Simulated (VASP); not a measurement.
# C in VASP: single point with PBEsol+D3(BJ)

Aim: the single point of C with PBEsol+D3(BJ).

All numbers are computed with VASP 6.6.1; they aren't measurements. Logs are shortened: lines on timing, memory, paths and dates and some standing lists are left out, and cuts for length are marked.

### Step 1. The cell of the first run

The cell holds a sheet with vacuum, 2 atoms: a = 2.459 Å, b = 2.459 Å, c = 23.800 Å, α = 90.00°, β = 90.00°, γ = 120.00°.

### Step 2. Single point, PBEsol+D3(BJ)

Contents of INCAR:

```
PREC = Accurate
ENCUT = 520
EDIFF = 1E-6
ISMEAR = 0
SIGMA = 0.03
LREAL = F
LASPH = T
NELM = 120
ALGO = Normal
ISIF = 2
LWAVE = F
LCHARG = T
LDIPOL = T
IDIPOL = 3
DIPOL = 0.5 0.5 0.294
GGA = PS
IVDW = 12
LELF = T
LVHAR = T
LVACPOTAV = T
NBANDS = 11
GGA_COMPAT = F
NELMDL = -8
```

Contents of KPOINTS:

```
Automatic mesh
0
Gamma
  18 18 1
```

Contents of POSCAR:

```
C
1.0
    2.4585560056      0.0000000000      0.0000000000
   -1.2292780028      2.1291719575      0.0000000000
    0.0000000000      0.0000000000     23.8000000000
C
2
Direct
    0.3333333333      0.6666666667      0.2941176471
    0.6666666667      0.3333333333      0.2941176471
```

Potentials or basis: VASP PAW PBE potentials, release 64 (C).

Launch:

```bash
$ cat potpaw_PBE.64/C/POTCAR > POTCAR
$ mpirun -np 1 vasp_std > vasp.out
```

OUTCAR:

```text
PREC = Accurate
   ENCUT = 520
   EDIFF = 1E-6
   ISMEAR = 0
   LREAL = F
   LASPH = T
   NELM = 120
   ISIF = 2
   GGA = PS
   IVDW = 12
   NELMDL = -8
 IVDW          = 12

 ion  position               nearest neighbor table
   1  0.333  0.667  0.294-   2 1.42   2 1.42   2 1.42
   2  0.667  0.333  0.294-   1 1.42   1 1.42   1 1.42

  LATTYP: Found a hexagonal cell.
 ALAT       =     2.4585560056
 C/A-ratio  =     9.6804790885

  Lattice vectors:

 A1 = (   2.4585560056,   0.0000000000,   0.0000000000)
 A2 = (  -1.2292780028,   2.1291719575,   0.0000000000)
 A3 = (   0.0000000000,   0.0000000000,  23.8000000000)

Analysis of symmetry for initial positions (statically):
=====================================================================
 Subroutine PRICEL returns:
 Original cell was already a primitive cell.

 Routine SETGRP: Setting up the symmetry group for a
 hexagonal supercell.

 Subroutine GETGRP returns: Found 24 space group operations
 (whereof 12 operations were pure point group operations)
 out of a pool of 24 trial point group operations.

The static configuration has the point symmetry C_6v.
 The point group associated with its full space group is D_6h.

Analysis of symmetry for dynamics (positions and initial velocities):
=====================================================================
 Subroutine PRICEL returns:
 Original cell was already a primitive cell.

 Routine SETGRP: Setting up the symmetry group for a
 hexagonal supercell.

 Subroutine GETGRP returns: Found 24 space group operations
 (whereof 12 operations were pure point group operations)
 out of a pool of 24 trial point group operations.

The dynamic configuration has the point symmetry C_6v.
 The point group associated with its full space group is D_6h.

 Subroutine INISYM returns: Found 24 space group operations
 (whereof 12 operations are pure point group operations),
 and found     1 'primitive' translations

----------------------------------------------------------------------------------------

                                     Primitive cell

  volume of cell :     124.5856

  direct lattice vectors                    reciprocal lattice vectors
     2.458556006  0.000000000  0.000000000     0.406742819  0.234833076  0.000000000
    -1.229278003  2.129171958  0.000000000     0.000000000  0.469666152  0.000000000
     0.000000000  0.000000000 23.800000000     0.000000000  0.000000000  0.042016807

  length of vectors
     2.458556006  2.458556006 23.800000000     0.469666152  0.469666152  0.042016807

  position of ions in fractional coordinates (direct lattice)
     0.333333333  0.666666667  0.294117647
     0.666666667  0.333333333  0.294117647

[... 93 lines left out ...]
   IALGO  =     38    algorithm
   IMIX   =      4    mixing-type and parameters
     AMIX     =   0.40;   BMIX     =  1.00
     AMIX_MAG =   1.60;   BMIX_MAG =  1.00
  volume/ion in A,a.u.               =      62.29       420.37
  Fermi-wavevector in a.u.,A,eV,Ry     =   0.655565  1.238838  5.847309  0.429765
  Thomas-Fermi vector in A             =   1.726480
   LORBIT       =      0    0 simple, 1 ext, 2 COOP (PROOUT), +10 PAW based schemes
   GGA     = PS    functional components
   LHFCALC =     F    Hartree Fock is set to
   AEXX    =    0.0000 exact exchange contribution
   IVDW    =    12    specifies the selected vdW correction
   LEPSILON=     F    determine dielectric tensor
   LRPA    =     F    only Hartree local field effects (RPA)
 non-spin polarized calculation
 Gauss-broadening in eV      SIGMA  =   0.03
  energy-cutoff  :      520.00
  volume of cell :      124.59
 maximum number of plane-waves:      3406
   NGX =  9   NGY =  9   NGZ = 89

 dipolmoment           0.000000      0.000000     -0.000000 electrons x Angstroem

 number of electron       7.9999997 magnetization

 dipolmoment           0.000000      0.000000      0.000002 electrons x Angstroem

 Free energy of the ion-electron system (eV)
  ---------------------------------------------------
  ext. energy  EPLUGINS =         0.00000000
  ---------------------------------------------------
  free energy    TOTEN  =       -19.28207963 eV

  energy without entropy =      -19.28187067  energy(sigma->0) =      -19.28197515

 E-fermi :  -3.0339     XC(G=0):  -1.8289

 val. band max:       -3.0339367762   @ k =   0.3333   0.3333   0.0000
 cond. band min:      -3.0339367713   @ k =   0.3333   0.3333   0.0000
 fundamental gap:      0.0000000050
 Fermi energy:        -3.0339367738

 k-point     1 :       0.0000    0.0000    0.0000
  band No.  band energies     occupation
      1     -22.5908      2.00000
      2     -10.7439      2.00000
      3      -6.0367      2.00000
      4      -6.0367      2.00000
      5       0.3420      0.00000
      6       1.1172      0.00000
      7       1.3453      0.00000
      8       1.9500      0.00000
      9       2.2831      0.00000
     10       3.4048      0.00000
     11       3.8362      0.00000
[... 309 lines left out ...]
 k-point    24 :       0.3889    0.1111    0.0000
  band No.  band energies     occupation
      1     -17.8665      2.00000
      2     -15.2592      2.00000
      3     -10.2914      2.00000
      4      -5.5928      2.00000
      5      -0.9021      0.00000
      6       5.6724      0.00000
      7       6.9499      0.00000
      8       7.7533      0.00000
      9       8.1939      0.00000
     10       8.6778      0.00000
     11       9.0725      0.00000

 [... further k-points ...]

------------------------ aborting loop because EDIFF is reached ----------------------------------------

 Edisp (eV)   -0.09822

 E8    (eV) :    -0.0505

  FORCE on cell =-STRESS in cart. coord.  units (eV):
  Direction    XX          YY          ZZ          XY          YZ          ZX
  --------------------------------------------------------------------------------------
  -------------------------------------------------------------------------------------
  Total       0.11220     0.11220    -0.01065    -0.00000     0.00000     0.00000
  in kB       1.44284     1.44284    -0.13690    -0.00000     0.00000     0.00000
  external pressure =        0.92 kB  Pullay stress =        0.00 kB

 VOLUME and BASIS-vectors are now :
 -----------------------------------------------------------------------------
  energy-cutoff  :      520.00
  volume of cell :      124.59
      direct lattice vectors                 reciprocal lattice vectors
     2.458556006  0.000000000  0.000000000     0.406742819  0.234833076  0.000000000
    -1.229278003  2.129171958  0.000000000     0.000000000  0.469666152  0.000000000
     0.000000000  0.000000000 23.800000000     0.000000000  0.000000000  0.042016807

 POSITION                                       TOTAL-FORCE (eV/Angst)
 -----------------------------------------------------------------------------------
     -0.00000      1.41945      7.00000         0.000000     -0.000000     -0.000000
      1.22928      0.70972      7.00000         0.000000      0.000000      0.000000
 -----------------------------------------------------------------------------------
    total drift:                                0.000000      0.000000      0.000019

  FREE ENERGIE OF THE ION-ELECTRON SYSTEM (eV)
  ---------------------------------------------------
  free  energy   TOTEN  =       -19.3802959976 eV

  energy  without entropy=      -19.3800870385  energy(sigma->0) =      -19.38019152

 vacuum level on the upper side and lower side of the slab         1.271         1.271
```

Run time: 53 s. Hardware: 1 thread of Intel Xeon (Emerald Rapids), shared host; peak memory 0.24 GiB.

Results:

* Free energy: -19.3803 eV
* Band gap on the k mesh: zero (filled and empty bands touch)
* Dispersion energy per atom: -0.049 eV

Caveat: the PAW data sets were made with another functional, which shifts forces and pressure a little.
